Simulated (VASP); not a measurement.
# PtSe2 in VASP: notebook

The runs below take PtSe2 through single point, with revPBE+D3(BJ), PBE+D3(BJ).

All numbers are computed with VASP 6.6.1; they aren't measurements. Logs are shortened: lines on timing, memory, paths and dates and some standing lists are left out, and cuts for length are marked.

### 1 The cell of the first run

The cell holds a slab with vacuum, 3 atoms: a = 3.566 Å, b = 3.566 Å, c = 23.529 Å, α = 90.00°, β = 90.00°, γ = 120.00°.

### 2 Single point, revPBE+D3(BJ)

Input file INCAR:

```
SYSTEM = PtSe2
  PREC = Accurate
  ENCUT = 400
  EDIFF = 1E-6
  ISMEAR = 0
  SIGMA = 0.1
  LREAL = .False.
  LASPH = .True.
  NELM = 120
  ALGO = Normal
  ISIF = 2
  LWAVE = .False.
  LCHARG = .False.
  LDIPOL = .True.
  IDIPOL = 3
  DIPOL = 0.5 0.5 0.255
  GGA = RE
  IVDW = 12
  NBANDS = 18
  GGA_COMPAT = .False.
  NELMDL = -8
```

Input file KPOINTS:

```
Automatic mesh
0
Gamma
  9 9 1
  0 0 0
```

Input file POSCAR:

```
PtSe2
1.0
    3.5659183294      0.0000000000      0.0000000000
   -1.7829591647      3.0881758611      0.0000000000
    0.0000000000      0.0000000000     23.5292622539
Pt Se
1 2
Direct
    0.0000000000      0.0000000000      0.2553125338
    0.3333333333      0.6666666667      0.3193738523
    0.3333333333      0.6666666667      0.1912512152
```

Potentials or basis: VASP PAW PBE potentials, release 64 (Pt, Se).

On the command line:

```console
cat potpaw_PBE.64/Pt/POTCAR potpaw_PBE.64/Se/POTCAR > POTCAR
mpirun -np 1 vasp_std > vasp.out
```

OUTCAR:

```text
SYSTEM = PtSe2
   PREC = Accurate
   ENCUT = 400
   EDIFF = 1E-6
   ISMEAR = 0
   LREAL = .False.
   LASPH = .True.
   NELM = 120
   ISIF = 2
   GGA = RE
   IVDW = 12
   NELMDL = -8
 IVDW          = 12

 ion  position               nearest neighbor table
   1  0.000  0.000  0.255-   2 2.55   2 2.55   2 2.55   3 2.55   3 2.55   3 2.55
   2  0.333  0.667  0.319-   1 2.55   1 2.55   1 2.55
   3  0.333  0.667  0.191-   1 2.55   1 2.55   1 2.55

  LATTYP: Found a hexagonal cell.
 ALAT       =     3.5659183294
 C/A-ratio  =     6.5983738494

  Lattice vectors:

 A1 = (   3.5659183294,   0.0000000000,   0.0000000000)
 A2 = (  -1.7829591647,   3.0881758611,   0.0000000000)
 A3 = (   0.0000000000,   0.0000000000,  23.5292622539)

Analysis of symmetry for initial positions (statically):
=====================================================================
 Subroutine PRICEL returns:
 Original cell was already a primitive cell.

 Routine SETGRP: Setting up the symmetry group for a
 hexagonal supercell.

 Subroutine GETGRP returns: Found 12 space group operations
 (whereof  6 operations were pure point group operations)
 out of a pool of 24 trial point group operations.

The static configuration has the point symmetry C_3v.
 The point group associated with its full space group is D_3h.

Analysis of symmetry for dynamics (positions and initial velocities):
=====================================================================
 Subroutine PRICEL returns:
 Original cell was already a primitive cell.

 Routine SETGRP: Setting up the symmetry group for a
 hexagonal supercell.

 Subroutine GETGRP returns: Found 12 space group operations
 (whereof  6 operations were pure point group operations)
 out of a pool of 24 trial point group operations.

The dynamic configuration has the point symmetry C_3v.
 The point group associated with its full space group is D_3h.

 Subroutine INISYM returns: Found 12 space group operations
 (whereof  6 operations are pure point group operations),
 and found     1 'primitive' translations

----------------------------------------------------------------------------------------

                                     Primitive cell

  volume of cell :     259.1085

  direct lattice vectors                    reciprocal lattice vectors
     3.565918329  0.000000000  0.000000000     0.280432671  0.161907878  0.000000000
    -1.782959165  3.088175861  0.000000000     0.000000000  0.323815756  0.000000000
     0.000000000  0.000000000 23.529262254     0.000000000  0.000000000  0.042500270
[... 81 lines left out ...]
   POTIM  = 0.5000    time-step for ionic-motion
   TEBEG  =    0.0;   TEEND  =   0.0 temperature during run
   PSTRESS=    0.0 pullay stress
   NELECT =      22.0000    total number of electrons
   NUPDOWN=      -1.0000    fix difference up-down
   EMIN   =  10.00;   EMAX   =-10.00  energy-range for DOS
   EFERMI =   0.00;   METHOD = LEGACY
   ISMEAR =     0;   SIGMA  =   0.10  broadening in eV -4-tet -1-fermi 0-gaus
   EFERMI_NEDOS =   21; number of points for ismear=-14 and -15
   IALGO  =     38    algorithm
   IMIX   =      4    mixing-type and parameters
     AMIX     =   0.40;   BMIX     =  1.00
     AMIX_MAG =   1.60;   BMIX_MAG =  1.00
  volume/ion in A,a.u.               =      86.37       582.85
  Fermi-wavevector in a.u.,A,eV,Ry     =   0.719540  1.359734  7.044257  0.517738
  Thomas-Fermi vector in A             =   1.808762
   LORBIT       =      0    0 simple, 1 ext, 2 COOP (PROOUT), +10 PAW based schemes
   GGA     = RE    functional components
   LHFCALC =     F    Hartree Fock is set to
   AEXX    =    0.0000 exact exchange contribution
   IVDW    =    12    specifies the selected vdW correction
   LEPSILON=     F    determine dielectric tensor
   LRPA    =     F    only Hartree local field effects (RPA)
 non-spin polarized calculation
 Gauss-broadening in eV      SIGMA  =   0.10
  energy-cutoff  :      400.00
  volume of cell :      259.11
 maximum number of plane-waves:      4729
 NGX is ok and might be reduce to    24
   NGX = 11   NGY = 11   NGZ = 77

 dipolmoment           0.000000      0.000000     -0.000000 electrons x Angstroem

 number of electron      22.0000000 magnetization

 dipolmoment           0.000000      0.000000      0.000003 electrons x Angstroem

 Free energy of the ion-electron system (eV)
  ---------------------------------------------------
  ext. energy  EPLUGINS =         0.00000000
  ---------------------------------------------------
  free energy    TOTEN  =       -11.85913424 eV

  energy without entropy =      -11.84243411  energy(sigma->0) =      -11.85078418

 E-fermi :  -2.0405     XC(G=0):  -3.0982

 val. band max:       -2.0653659028   @ k =   0.2222   0.1111   0.0000
 cond. band min:      -2.0151846914   @ k =   0.1111   0.1111   0.0000
 fundamental gap:      0.0501812113
 Fermi energy:        -2.0405153791

 k-point     1 :       0.0000    0.0000    0.0000
  band No.  band energies     occupation
      1     -17.1282      2.00000
      2     -15.6260      2.00000
      3      -8.4989      2.00000
      4      -6.8736      2.00000
      5      -6.8736      2.00000
      6      -6.3284      2.00000
[... 229 lines left out ...]
      5      -6.9555      2.00000
      6      -6.8237      2.00000
[... 10 lines left out ...]
     17       6.3691      0.00000
     18       6.5348      0.00000

------------------------ aborting loop because EDIFF is reached ----------------------------------------

 vacuum level on the upper side and lower side of the slab       (xc-potential included)        -0.007        -0.007

 Edisp (eV)   -1.86689

 E8    (eV) :    -1.3424

  FORCE on cell =-STRESS in cart. coord.  units (eV):
  Direction    XX          YY          ZZ          XY          YZ          ZX
  --------------------------------------------------------------------------------------
  -------------------------------------------------------------------------------------
  Total      -0.29134    -0.29134     0.12528     0.00000     0.00000     0.00000
  in kB      -1.80150    -1.80150     0.77464     0.00000     0.00000     0.00000
  external pressure =       -0.94 kB  Pullay stress =        0.00 kB

 VOLUME and BASIS-vectors are now :
 -----------------------------------------------------------------------------
  energy-cutoff  :      400.00
  volume of cell :      259.11
      direct lattice vectors                 reciprocal lattice vectors
     3.565918329  0.000000000  0.000000000     0.280432671  0.161907878  0.000000000
    -1.782959165  3.088175861  0.000000000     0.000000000  0.323815756  0.000000000
     0.000000000  0.000000000 23.529262254     0.000000000  0.000000000  0.042500270

 POSITION                                       TOTAL-FORCE (eV/Angst)
 -----------------------------------------------------------------------------------
      0.00000      0.00000      6.00732         0.000000      0.000000     -0.000000
     -0.00000      2.05878      7.51463         0.000000      0.000000      0.051404
     -0.00000      2.05878      4.50000        -0.000000      0.000000     -0.051404
 -----------------------------------------------------------------------------------
    total drift:                                0.000000     -0.000000      0.000083

  FREE ENERGIE OF THE ION-ELECTRON SYSTEM (eV)
  ---------------------------------------------------
  free  energy   TOTEN  =       -13.7260239676 eV

  energy  without entropy=      -13.7093238385  energy(sigma->0) =      -13.71767390

 vacuum level on the upper side and lower side of the slab         2.599         2.599
```

OSZICAR:

```text
N       E                     dE             d eps       ncg     rms          rms(c)
DAV:   1     0.149837876703E+03    0.14984E+03   -0.65652E+03   432   0.731E+02
DAV:   2     0.295861212554E+01   -0.14688E+03   -0.13958E+03   598   0.153E+02
DAV:   3    -0.121251728349E+02   -0.15084E+02   -0.14926E+02   538   0.591E+01
[... 16 lines left out ...]
DAV:  20    -0.118591207979E+02   -0.12031E-04   -0.46836E-07   450   0.299E-03    0.126E-03
DAV:  21    -0.118591290264E+02   -0.82285E-05   -0.39388E-07   434   0.212E-03    0.136E-03
DAV:  22    -0.118591327604E+02   -0.37340E-05   -0.12131E-07   450   0.132E-03    0.464E-04
DAV:  23    -0.118591338113E+02   -0.10509E-05   -0.18167E-08   432   0.539E-04    0.323E-04
DAV:  24    -0.118591342398E+02   -0.42844E-06   -0.71777E-09   448   0.383E-04
   1 F= -.13726024E+02 E0= -.13717674E+02  d E =-.167001E-01
```

It used 100 s of CPU time on 1 thread of Intel Xeon 8481C, with other jobs on the host.

Results:

```
Free energy                : -13.7260 eV
Largest force              : 0.051 eV/Å
Band gap on the k mesh     : zero (bands 11 and 12 overlap by 0.71 eV)
Dispersion energy per atom : -0.622 eV
```

Forces on the atoms (eV/Å):
```
Pt   0.000  0.000  0.000
Se   0.000  0.000  0.051
Se   0.000  0.000 -0.051
```

Caveat: the PAW data sets were made with another functional, which shifts forces and pressure a little; spin-orbit coupling is left out, which moves the levels of the heavy elements.

(Continued in part 2 of 2.)

The gap in the log of VASP goes by the Fermi energy; the results here count the filled bands.